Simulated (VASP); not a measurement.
The system is La3YO6.

```
La Y O
1.0
     6.04111    0.00000    0.00000
     0.00000    3.88522    0.00000
     0.00000    0.00000    6.72939
La Y O
3 1 6
Direct
  0.75376 0.50000 0.33333
  0.75376 0.00000 0.83333
  0.24624 0.50000 0.66667
  0.24624 0.00000 0.16667
  0.35411 0.50000 0.33333
  0.64589 0.00000 0.16667
  0.00000 0.50000 0.00000
  0.35411 0.00000 0.83333
  0.64589 0.50000 0.66667
  0.00000 0.00000 0.50000
```

| Property | Result |
| --- | --- |
| Program | VASP 6.6.1 |
| Task | relaxation of cell and atoms |
| Functional | PBE |
| Potentials or basis | VASP PAW PBE potentials, release 64 (La, Y_sv, O) |
| Cutoff | 600 eV |
| k mesh | 4 × 6 × 4 |
| Occupations | fermi-dirac, width 0.02 eV |
| Spin | no spin polarisation |

At the start: pressure 0.6 GPa; volume 15.79 Å³/atom.

Question: How do energy, volume and symmetry change on relaxing?

Answer: Over 30 steps the energy falls by 26.5 meV/atom and the volume is 15.92 Å³/atom (+0.8 %); space group Pm (No. 6, to 0.1 Å) before and after.

The path:
```
step  energy change (eV)  largest force (eV/Å)  pressure (GPa)  volume (Å³)
   1              0.0000                1.2769            0.60       157.95
   2             -0.1899                0.5961           -0.70       159.30
   3             -0.2213                0.3053           -1.25       160.09
   4             -0.2297                0.3051            1.60       157.12
   5             -0.2361                0.2652            0.44       158.28
   6             -0.2456                0.2376            0.18       158.60
   7             -0.2487                0.2408           -0.06       158.91
   8             -0.2559                0.1386           -0.07       159.01
   9             -0.2580                0.1098           -0.06       159.11
  10             -0.2602                0.0853            0.13       158.99
  11             -0.2606                0.1047            0.28       158.90
  12             -0.2620                0.0907           -0.07       159.30
  13             -0.2621                0.0857           -0.22       159.47
  14             -0.2633                0.0672           -0.11       159.30
  15             -0.2638                0.0532            0.01       159.11
  16             -0.2645                0.0324            0.04       159.06
  17             -0.2647                0.0482            0.08       159.00
  18             -0.2649                0.0325           -0.08       159.20
  19             -0.2649                0.0316           -0.10       159.22
  20             -0.2651                0.0244            0.04       159.09
  21             -0.2651                0.0241            0.04       159.09
  22             -0.2652                0.0116           -0.01       159.16
  23             -0.2652                0.0135           -0.03       159.18
  24             -0.2652                0.0095            0.03       159.13
  25             -0.2652                0.0108            0.03       159.12
  26             -0.2653                0.0068           -0.02       159.18
  27             -0.2653                0.0066           -0.02       159.18
  28             -0.2653                0.0064            0.01       159.15
  29             -0.2653                0.0062            0.01       159.15
  30             -0.2653                0.0037            0.00       159.16
```

Final structure:
```cif
data_structure
_symmetry_space_group_name_H-M 'P 1'
_symmetry_Int_Tables_number 1
_cell_length_a 6.1066
_cell_length_b 3.8934
_cell_length_c 6.6945
_cell_angle_alpha 90.000
_cell_angle_beta 89.612
_cell_angle_gamma 90.000
_cell_volume 159.16
loop_
_atom_site_label
_atom_site_type_symbol
_atom_site_fract_x
_atom_site_fract_y
_atom_site_fract_z
_atom_site_occupancy
La1 La 0.76416 0.50000 0.32727 1
La2 La 0.75589 0.00000 0.84011 1
La3 La 0.24897 0.50000 0.66526 1
Y1 Y 0.26365 0.00000 0.17425 1
O1 O 0.34677 0.50000 0.32041 1
O2 O 0.63396 0.00000 0.17020 1
O3 O 0.98600 0.50000 0.00514 1
O4 O 0.34363 0.00000 0.84719 1
O5 O 0.64426 0.50000 0.66625 1
O6 O 0.01271 0.00000 0.48393 1
```

Time and hardware: the PBE cell relaxation behind this (10 atoms in its input) took 2.4 h of wall time on one MPI rank of Intel Xeon Platinum 8488C (Sapphire Rapids). Launch command: `mpirun -np 1 vasp_std > vasp.out`. The host was shared with other jobs.
